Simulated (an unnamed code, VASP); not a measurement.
# Two plane-wave programs on SiO2

The input INCAR:

```
SYSTEM = SiO2
ALGO = Normal
EDIFF = 1E-6
ENCUT = 520
ISIF = 2
ISMEAR = 0
LASPH = .TRUE.
LCHARG = .FALSE.
LREAL = .FALSE.
LWAVE = .FALSE.
NBANDS = 25
NELM = 60
PREC = Accurate
SIGMA = 0.05
```

KPOINTS

```
k-points
0
G
  6 6 10
  0 0 0
```

POSCAR

```
SiO2
1.0
    4.3092533754      0.0000000000      0.0000000000
    0.0000000000      4.3092533754      0.0000000000
    0.0000000000      0.0000000000      2.4743732881
Si O
2 4
Direct
    0.5000000000      0.5000000000      0.5000000000
    0.0000000000      0.0000000000      0.0000000000
    0.6944252994      0.6944252994      0.0000000000
    0.1944252994      0.8055747006      0.5000000000
    0.3055747006      0.3055747006      0.0000000000
    0.8055747006      0.1944252994      0.5000000000
```

Input for the unnamed code:

```yaml
crystal:
  lattice:
    - [4.3092533754, 0.0, 0.0]
    - [0.0, 4.3092533754, 0.0]
    - [0.0, 0.0, 2.4743732881]
  atoms:
    - { symbol: Si, position: [0.5, 0.5, 0.5] }
    - { symbol: Si, position: [0.0, 0.0, 0.0] }
    - { symbol: O, position: [0.6944252994, 0.6944252994, 0.0] }
    - { symbol: O, position: [0.1944252994, 0.8055747006, 0.5] }
    - { symbol: O, position: [0.3055747006, 0.3055747006, 0.0] }
    - { symbol: O, position: [0.8055747006, 0.1944252994, 0.5] }
basis:
  ecutwfc: 520.0
kpoints:
  mp_grid: { grid: [6, 6, 10] }
hamiltonian:
  xc: lda
  pseudopotentials: { kind: paw, paw: { folder: soft_1 } }
scf:
  occupations: { method: gaussian, width: 0.05 }
output:
  forces: true
  stress: true
  eigenvalues: true
```

Alike in both runs: task single point; functional LDA; k mesh 6 × 6 × 10; occupations gaussian, width 0.05 eV; no spin polarisation.

|  | VASP | unnamed code |
| --- | --- | --- |
| version | VASP 6.6.1 | unnamed code |
| potentials or method | VASP PAW LDA potentials, release 64 (Si, O), cutoff 520 eV | scalar-relativistic, plane waves, PAW |
| valence electrons in the cell | 32 | 32 |

```csv
,VASP,unnamed code,unnamed code less VASP
gap on the k mesh at the Fermi level (eV),5.96,5.98,+0.013
least direct gap on the mesh (eV),5.96,5.98,+0.013
pressure (GPa),8.8,7.6,-1.19
"traceless stress, the component that is largest in VASP (GPa)",41.27,40.20,-1.072
rms of the force components (eV/Å),0.277,0.315,+0.0386
```

LDA's correlation is that of Perdew and Zunger in VASP and of Perdew and Wang (1992) in the unnamed code. Atom by atom the forces differ by 0.039 eV/Å (rms over components).

Cost of the runs:

- unnamed code: 5 s of wall time on 2 threads of an Arm Neoverse N1, started by `dft run input.yaml --threads 2 --pin off --max-ram 4096MiB --backend cpu --events-out ev --progress --plain --runs-dir out`.

Each run was timed once on a host shared with other jobs, which can slow it. A time includes anything else that the run computed. The unnamed code was a development build. These times show the scale of the cost.
